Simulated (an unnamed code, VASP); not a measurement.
Two plane-wave programs on SnTeSe

The input INCAR:

```
PREC = Accurate ; ENCUT = 520
EDIFF = 1E-7 ; ISMEAR = -1
SIGMA = 0.02 ; LREAL = F
LASPH = T ; NELM = 60
ALGO = Normal ; ISIF = 2
LWAVE = F ; LCHARG = F
LDIPOL = T ; IDIPOL = 3
DIPOL = 0.5 0.5 0.297 ; GGA = PE
NBANDS = 20
```

KPOINTS

```
Automatic mesh
0
Gamma
  12 12 1
```

Contents of POSCAR:

```
SnTeSe
1.0
    3.9915431351      0.0000000000      0.0000000000
   -1.9957715675      3.4567777553      0.0000000000
    0.0000000000      0.0000000000     30.3372957568
Sn Se Te
1 1 1
Direct
    0.0000000000      0.0000000000      0.2992540689
    0.3333333333      0.6666666667      0.3499058167
    0.6666666667      0.3333333333      0.2408337453
```

Input for the unnamed code:

```yaml
crystal:
  lattice:
    - [3.9915431351, 0.0, 0.0]
    - [-1.9957715675, 3.4567777553, 0.0]
    - [0.0, 0.0, 30.3372957568]
  atoms:
    - { symbol: Sn, position: [0.0, 0.0, 0.2992540689] }
    - { symbol: Se, position: [0.3333333333, 0.6666666667, 0.3499058167] }
    - { symbol: Te, position: [0.6666666667, 0.3333333333, 0.2408337453] }
  periodic: [true, true, false]
kpoints:
  mp_grid: { grid: [12, 12, 1] }
  band_path:
    path:
      - [0, 0, 0]
      - [0.5, 0, 0]
      - [0.3333333333333, 0.3333333333333, 0]
      - [0, 0, 0]
    npoints: 10
hamiltonian:
  xc: pbe
scf:
  occupations: { method: fermi_dirac, width: 0.02 }
  n_extra_bands: 4
output:
  forces: true
  stress: true
  eigenvalues: true
```

Alike in both runs: task single point; functional PBE; k mesh 12 × 12 × 1; occupations fermi-dirac, width 0.02 eV; no spin polarisation.

|  | VASP | unnamed code |
| --- | --- | --- |
| version | VASP 6.6.1 | unnamed code |
| potentials or method | VASP PAW PBE potentials, release 64 (Sn_d, Se, Te) | plane waves, PAW |
| plane-wave cutoff (eV) | 520 | 420 |
| valence electrons in the cell | 26 | 46 |

|  | VASP | unnamed code | unnamed code less VASP |
| --- | --- | --- | --- |
| rms of the force components (eV/Å) | 0.166 | 0.160 | -0.0066 |

Atom by atom the forces differ by 0.007 eV/Å (rms over components). VASP's potentials hold 26 valence electrons a cell and the unnamed code's 46, so a difference there can come from the potentials and not from the codes.

Neither program's run includes spin-orbit coupling.

Run times:

- unnamed code: 12 s of wall time on 2 threads of an AMD EPYC 7R13 (Zen 3), started by `dft run input.yaml --threads 2 --pin off --max-ram 20275MiB --backend cpu --events-out ev --progress --plain --runs-dir out`.

Each time is that of a single run on a shared host, so it is rough. A time includes anything else that the run computed. The unnamed code was a development build. These times show the scale of the cost.
